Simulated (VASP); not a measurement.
# SiO2 (P4_12_12) in VASP: single point with LDA

Aim: the single point of SiO2 with LDA.

Everything below comes from runs of VASP 6.6.1. Logs are shortened: lines on timing, memory, paths and dates and some standing lists are left out, and cuts for length are marked.

### Step 1. The cell of the first run

The structure is tetragonal, space group P4_12_12 (No. 92). Conventional cell: a = 4.982 Å, b = 4.982 Å, c = 6.963 Å, α = 90.00°, β = 90.00°, γ = 90.00°. Within 2.1 Å of Si (site symmetry 2) lie 4 O at 1.60 to 1.61 Å. O (site symmetry 1) has 2 Si at 1.60 to 1.61 Å within 2.1 Å.

### Step 2. Single point, LDA

File INCAR:

```
PREC = Accurate ; ENCUT = 600
EDIFF = 1E-6 ; ISMEAR = 0
SIGMA = 0.01 ; LREAL = False
LASPH = True ; NELM = 120
ALGO = Normal ; ISIF = 2
LWAVE = False ; LCHARG = True
GGA = CA ; LELF = True
LVHAR = True ; NBANDS = 44
GGA_COMPAT = False
```

File KPOINTS:

```
regular mesh
0
Gamma
  4 4 3
```

File POSCAR:

```
SiO2
1.0
    4.9820000000      0.0000000000      0.0000000000
    0.0000000000      4.9820000000      0.0000000000
    0.0000000000      0.0000000000      6.9630000000
Si O
4 8
Direct
    0.2989700000      0.2989700000      0.0000000000
    0.2010300000      0.7989700000      0.2500000000
    0.7010300000      0.7010300000      0.5000000000
    0.7989700000      0.2010300000      0.7500000000
    0.2398900000      0.1034700000      0.1781300000
    0.3965300000      0.7398900000      0.4281300000
    0.7601100000      0.8965300000      0.6781300000
    0.6034700000      0.2601100000      0.9281300000
    0.7398900000      0.3965300000      0.5718700000
    0.8965300000      0.7601100000      0.3218700000
    0.2601100000      0.6034700000      0.0718700000
    0.1034700000      0.2398900000      0.8218700000
```

Potentials or basis: VASP PAW LDA potentials, release 64 (Si, O).

The run is started by

```sh
cat potpaw_LDA.64/Si/POTCAR potpaw_LDA.64/O/POTCAR > POTCAR
mpirun -np 1 vasp_std > vasp.out
```

OUTCAR:

```text
PREC = Accurate
   ENCUT = 600
   EDIFF = 1E-6
   ISMEAR = 0
   LREAL = False
   LASPH = True
   NELM = 120
   ISIF = 2
   GGA = CA

 ion  position               nearest neighbor table
   1  0.299  0.299  0.000-   5 1.60  12 1.60  11 1.61   8 1.61   2 3.08   4 3.08   2 3.08   4 3.08

   2  0.201  0.799  0.250-   6 1.60  11 1.60  10 1.61   5 1.61   1 3.08   3 3.08   1 3.08   3 3.08

   3  0.701  0.701  0.500-   7 1.60  10 1.60   9 1.61   6 1.61   2 3.08   4 3.08   4 3.08   2 3.08

   4  0.799  0.201  0.750-   8 1.60   9 1.60   7 1.61  12 1.61   1 3.08   3 3.08   3 3.08   1 3.08

   5  0.240  0.103  0.178-   1 1.60   2 1.61
   6  0.397  0.740  0.428-   2 1.60   3 1.61
   7  0.760  0.897  0.678-   3 1.60   4 1.61
   8  0.603  0.260  0.928-   4 1.60   1 1.61
   9  0.740  0.397  0.572-   4 1.60   3 1.61
  10  0.897  0.760  0.322-   3 1.60   2 1.61
  11  0.260  0.603  0.072-   2 1.60   1 1.61
  12  0.103  0.240  0.822-   1 1.60   4 1.61

  LATTYP: Found a simple tetragonal cell.
 ALAT       =     4.9820000000
 C/A-ratio  =     1.3976314733

  Lattice vectors:

 A1 = (   4.9820000000,   0.0000000000,   0.0000000000)
 A2 = (   0.0000000000,   4.9820000000,   0.0000000000)
 A3 = (   0.0000000000,   0.0000000000,   6.9630000000)

Analysis of symmetry for initial positions (statically):
=====================================================================
 Subroutine PRICEL returns:
 Original cell was already a primitive cell.

 Routine SETGRP: Setting up the symmetry group for a
 simple tetragonal supercell.

 Subroutine GETGRP returns: Found  8 space group operations
 (whereof  2 operations were pure point group operations)
 out of a pool of 16 trial point group operations.

The static configuration has the point symmetry C_2 .
 The point group associated with its full space group is D_4 .

Analysis of symmetry for dynamics (positions and initial velocities):
=====================================================================
 Subroutine PRICEL returns:
 Original cell was already a primitive cell.

 Routine SETGRP: Setting up the symmetry group for a
 simple tetragonal supercell.

 Subroutine GETGRP returns: Found  8 space group operations
 (whereof  2 operations were pure point group operations)
 out of a pool of 16 trial point group operations.

The dynamic configuration has the point symmetry C_2 .
 The point group associated with its full space group is D_4 .

 Subroutine INISYM returns: Found  8 space group operations
 (whereof  2 operations are pure point group operations),
 and found     1 'primitive' translations

----------------------------------------------------------------------------------------

                                     Primitive cell

  volume of cell :     172.8239

  direct lattice vectors                    reciprocal lattice vectors
     4.982000000  0.000000000  0.000000000     0.200722601  0.000000000  0.000000000
     0.000000000  4.982000000  0.000000000     0.000000000  0.200722601  0.000000000
     0.000000000  0.000000000  6.963000000     0.000000000  0.000000000  0.143616257

  length of vectors
     4.982000000  4.982000000  6.963000000     0.200722601  0.200722601  0.143616257

  position of ions in fractional coordinates (direct lattice)
     0.298970000  0.298970000  0.000000000
     0.201030000  0.798970000  0.250000000
     0.701030000  0.701030000  0.500000000
     0.798970000  0.201030000  0.750000000
     0.239890000  0.103470000  0.178130000
     0.396530000  0.739890000  0.428130000
     0.760110000  0.896530000  0.678130000
     0.603470000  0.260110000  0.928130000
     0.739890000  0.396530000  0.571870000
     0.896530000  0.760110000  0.321870000
     0.260110000  0.603470000  0.071870000
     0.103470000  0.239890000  0.821870000

  ion indices of the primitive-cell ions
   primitive index   ion index
                 1           1
                 2           2
                 3           3
                 4           4
                 5           5
                 6           6
                 7           7
                 8           8
                 9           9
                10          10
                11          11
                12          12

----------------------------------------------------------------------------------------

 KPOINTS: regular mesh

Automatic generation of k-mesh.
 Grid dimensions read from file:
 generate k-points for:    4    4    3

 Generating k-lattice:

  Cartesian coordinates                     Fractional coordinates (reciprocal lattice)
     0.050180650  0.000000000  0.000000000     0.250000000  0.000000000  0.000000000
     0.000000000  0.050180650  0.000000000     0.000000000  0.250000000  0.000000000
     0.000000000  0.000000000  0.047872086     0.000000000  0.000000000  0.333333333

  Length of vectors
     0.050180650  0.050180650  0.047872086

  Shift w.r.t. Gamma in fractional coordinates (k-lattice)
     0.000000000  0.000000000  0.000000000

 Subroutine IBZKPT returns following result:
 ===========================================

 Found     12 irreducible k-points:

 Following reciprocal coordinates:
            Coordinates               Weight
  0.000000  0.000000  0.000000      1.000000
  0.250000  0.000000  0.000000      4.000000
  0.500000  0.000000  0.000000      2.000000
  0.250000  0.250000  0.000000      4.000000
  0.500000  0.250000  0.000000      4.000000
  0.500000  0.500000  0.000000      1.000000
  0.000000  0.000000  0.333333      2.000000
  0.250000  0.000000  0.333333      8.000000
  0.500000  0.000000  0.333333      4.000000
  0.250000  0.250000  0.333333      8.000000
  0.500000  0.250000  0.333333      8.000000
  0.500000  0.500000  0.333333      2.000000
   k-points           NKPTS =     12   k-points in BZ     NKDIM =     12   number of bands    NBANDS=     44
   number of dos      NEDOS =    301   number of ions     NIONS =     12
   total plane-waves  NPLWV =  89600
   dimension x,y,z NGX =    40 NGY =   40 NGZ =   56
   dimension x,y,z NGXF=    80 NGYF=   80 NGZF=  112
   ions per type =               4   8
   NGX,Y,Z   is equivalent  to a cutoff of  13.35, 13.35, 13.37 a.u.
   NGXF,Y,Z  is equivalent  to a cutoff of  26.70, 26.70, 26.74 a.u.
 SYSTEM =  unknown system
   PREC   = accura    normal or accurate (medium, high low for compatibility)
   ISTART =      0    job   : 0-new  1-cont  2-samecut
   ICHARG =      2    charge: 1-file 2-atom 10-const
   ISPIN  =      1    spin polarized calculation?
   LNONCOLLINEAR =      F non collinear calculations
   LSORBIT =      F    spin-orbit coupling
   LASPH  =      T    aspherical Exc in radial PAW
   ENCUT  =  600.0 eV  44.10 Ry    6.64 a.u.   9.95  9.95 13.91*2*pi/ulx,y,z
   NELM   =    120;   NELMIN=  2; NELMDL= -5     # of ELM steps
   EDIFF  = 0.1E-05   stopping-criterion for ELM
   LREAL  =      F    real-space projection
   EDIFFG = 0.1E-04   stopping-criterion for IOM
   NSW    =      0    number of steps for IOM
   IBRION =     -1    ionic relax: 0-MD 1-quasi-New 2-CG
   NFREE  =      0    steps in history (QN), initial steepest desc. (CG)
   ISIF   =      2    stress and relaxation
   ISYM   =      2    0-nonsym 1-usesym 2-fastsym
   POTIM  = 0.5000    time-step for ionic-motion
   TEBEG  =    0.0;   TEEND  =   0.0 temperature during run
   PSTRESS=    0.0 pullay stress
   NELECT =      64.0000    total number of electrons
   NUPDOWN=      -1.0000    fix difference up-down
   EMIN   =  10.00;   EMAX   =-10.00  energy-range for DOS
   EFERMI =   0.00;   METHOD = LEGACY
   ISMEAR =     0;   SIGMA  =   0.01  broadening in eV -4-tet -1-fermi 0-gaus
   EFERMI_NEDOS =   21; number of points for ismear=-14 and -15
   IALGO  =     38    algorithm
   IMIX   =      4    mixing-type and parameters
     AMIX     =   0.40;   BMIX     =  1.00
     AMIX_MAG =   1.60;   BMIX_MAG =  1.00
  volume/ion in A,a.u.               =      14.40        97.19
  Fermi-wavevector in a.u.,A,eV,Ry     =   1.175620  2.221599 18.804365  1.382082
  Thomas-Fermi vector in A             =   2.311997
   LORBIT       =      0    0 simple, 1 ext, 2 COOP (PROOUT), +10 PAW based schemes
   GGA     = CA    functional components
   LHFCALC =     F    Hartree Fock is set to
   AEXX    =    0.0000 exact exchange contribution
   IVDW    =     0    specifies the selected vdW correction
   LEPSILON=     F    determine dielectric tensor
   LRPA    =     F    only Hartree local field effects (RPA)
 non-spin polarized calculation
 Gauss-broadening in eV      SIGMA  =   0.01
  energy-cutoff  :      600.00
  volume of cell :      172.82
 maximum number of plane-waves:      5786
 NGX is ok and might be reduce to    40

 number of electron      63.9999987 magnetization

 Free energy of the ion-electron system (eV)
  ---------------------------------------------------
  ext. energy  EPLUGINS =         0.00000000
  ---------------------------------------------------
  free energy    TOTEN  =      -103.78090042 eV

  energy without entropy =     -103.78090042  energy(sigma->0) =     -103.78090042

 E-fermi :  -0.1198     XC(G=0):  -8.9506

 val. band max:       -0.1662613024   @ k =   0.0000   0.0000   0.0000
 cond. band min:       5.3529081079   @ k =   0.0000   0.0000   0.0000
 fundamental gap:      5.5191694103
 Fermi energy:        -0.1197563403

 k-point     1 :       0.0000    0.0000    0.0000
  band No.  band energies     occupation
      1     -19.4281      2.00000
      2     -18.4963      2.00000
      3     -18.4963      2.00000
      4     -17.2721      2.00000
      5     -17.2200      2.00000
      6     -17.2174      2.00000
[... 36 lines left out ...]
     43      10.9820      0.00000
     44      11.1025      0.00000
[... 476 lines left out ...]
      4     -18.4546      2.00000
      5     -17.2879      2.00000
      6     -17.2879      2.00000
[... 36 lines left out ...]
     43      10.3684      0.00000
     44      10.3684      0.00000

------------------------ aborting loop because EDIFF is reached ----------------------------------------

  FORCE on cell =-STRESS in cart. coord.  units (eV):
  Direction    XX          YY          ZZ          XY          YZ          ZX
  --------------------------------------------------------------------------------------
  -------------------------------------------------------------------------------------
  Total        0.1661729      0.1661729      0.7001967      0.0000000      0.0000000      0.0000000
  in kB        1.5405190      1.5405190      6.4912271      0.0000000      0.0000000      0.0000000
  external PRESSURE =       3.1907550 kB  Pullay stress =       0.0000000 kB

 VOLUME and BASIS-vectors are now :
 -----------------------------------------------------------------------------
  energy-cutoff  :      600.00
  volume of cell :      172.82
      direct lattice vectors                 reciprocal lattice vectors
     4.982000000  0.000000000  0.000000000     0.200722601  0.000000000  0.000000000
     0.000000000  4.982000000  0.000000000     0.000000000  0.200722601  0.000000000
     0.000000000  0.000000000  6.963000000     0.000000000  0.000000000  0.143616257

 POSITION                                       TOTAL-FORCE (eV/Angst)
 -----------------------------------------------------------------------------------
      1.48947      1.48947      0.00000         0.128911      0.128911     -0.000000
      1.00153      3.98047      1.74075        -0.128911      0.128911     -0.000000
      3.49253      3.49253      3.48150        -0.128911     -0.128911     -0.000000
      3.98047      1.00153      5.22225         0.128911     -0.128911     -0.000000
      1.19513      0.51549      1.24032        -0.043210     -0.089322      0.111670
      1.97551      3.68613      2.98107         0.089322     -0.043210      0.111670
      3.78687      4.46651      4.72182         0.043210      0.089322      0.111670
      3.00649      1.29587      6.46257        -0.089322      0.043210      0.111670
      3.68613      1.97551      3.98193        -0.043210      0.089322     -0.111670
      4.46651      3.78687      2.24118         0.089322      0.043210     -0.111670
      1.29587      3.00649      0.50043         0.043210     -0.089322     -0.111670
      0.51549      1.19513      5.72268        -0.089322     -0.043210     -0.111670
 -----------------------------------------------------------------------------------
    total drift:                                0.000000     -0.000000     -0.000000

  FREE ENERGIE OF THE ION-ELECTRON SYSTEM (eV)
  ---------------------------------------------------
  free  energy   TOTEN  =      -103.7809004207 eV

  energy  without entropy=     -103.7809004207  energy(sigma->0) =     -103.78090042
```

Wall time 2.1 min (1 thread of Intel Xeon (Emerald Rapids), shared host); peak memory 0.26 GiB.

What came out:

* Free energy: -103.7809 eV
* Pressure: 0.3 GPa
* Largest force: 0.182 eV/Å
* Band gap on the k mesh: 5.52 eV

Forces in eV/Å, atoms in the order of the input:
```
Si   0.129  0.129  0.000
Si  -0.129  0.129  0.000
Si  -0.129 -0.129  0.000
Si   0.129 -0.129  0.000
O   -0.043 -0.089  0.112
O    0.089 -0.043  0.112
O    0.043  0.089  0.112
O   -0.089  0.043  0.112
O   -0.043  0.089 -0.112
O    0.089  0.043 -0.112
O    0.043 -0.089 -0.112
O   -0.089 -0.043 -0.112
```

Stress tensor (GPa, compression positive):
```
0.15 0.00 0.00
0.00 0.15 0.00
0.00 0.00 0.65
```

Levels at points of the mesh, in eV from the valence-band top:
```tsv
k point	band 29	band 30	band 31	band 32	band 33	band 34	band 35	band 36
(0.00, 0.00, 0.00)	-0.66	-0.26	-0.26	0.00	5.52	8.59	8.59	9.01
(0.50, 0.00, 0.00)	-0.66	-0.66	-0.47	-0.47	7.55	7.55	9.01	9.01
(0.50, 0.50, 0.00)	-0.61	-0.61	-0.56	-0.56	8.50	8.50	8.66	8.66
```
